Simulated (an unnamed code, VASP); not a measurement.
# Two plane-wave programs on ZrB

```xyz
2
Lattice="1.9614 -1.9857 0.0000 1.9614 1.9857 0.0000 0.0000 0.0000 4.0139" Properties=species:S:1:pos:R:3 pbc="T T T"
Zr    0.0000    0.0000    2.0070
B     1.9614    0.0000    2.0070
```

Alike in both runs: task relaxation of cell and atoms; functional BLYP; k mesh 10 × 10 × 7; occupations fermi-dirac, width 0.05 eV; no spin polarisation.

```csv
,VASP,unnamed code
version,VASP 6.6.1,unnamed code
potentials or method,"VASP PAW PBE potentials, release 64 (Zr_sv, B)",unnamed-code PAW
plane-wave cutoff (eV),600,420
valence electrons in the cell,15,15
```

The unnamed code gave:

```
gap on the k mesh at the Fermi level, each at its own relaxed structure (eV) : none
relaxed volume (Å³/atom)                                                     : 18.19
relaxed cell length with the largest relative difference (Å)                 : 3.443
```

Task: Estimate VASP's values.

Result: gap on the k mesh at the Fermi level, each at its own relaxed structure (eV): none; relaxed volume (Å³/atom): 18.22; relaxed cell length with the largest relative difference (Å): 3.446.

VASP's potentials were made for PBE, not for BLYP. A gap of «none» marks a metal or a gap that the smearing closes.

Noted on VASP's run: the volume moved by over 15 %. Noted on the unnamed code's run: the volume moved by over 15 %; the plane-wave basis is chosen anew once the cell has moved, so the energies of steps on either side of that aren't comparable.

Cost of the runs:

- unnamed code: 47 s of wall time on 2 threads of an Arm Neoverse N1, started by `dft run input.yaml --threads 2 --pin off --max-ram 5632MiB --backend cpu --events-out ev --progress --plain --runs-dir out`.

Each time is that of a single run on a host shared with other jobs, which can slow it. The unnamed code's time covers its whole relaxation, of 17 steps. The unnamed code was a development build.
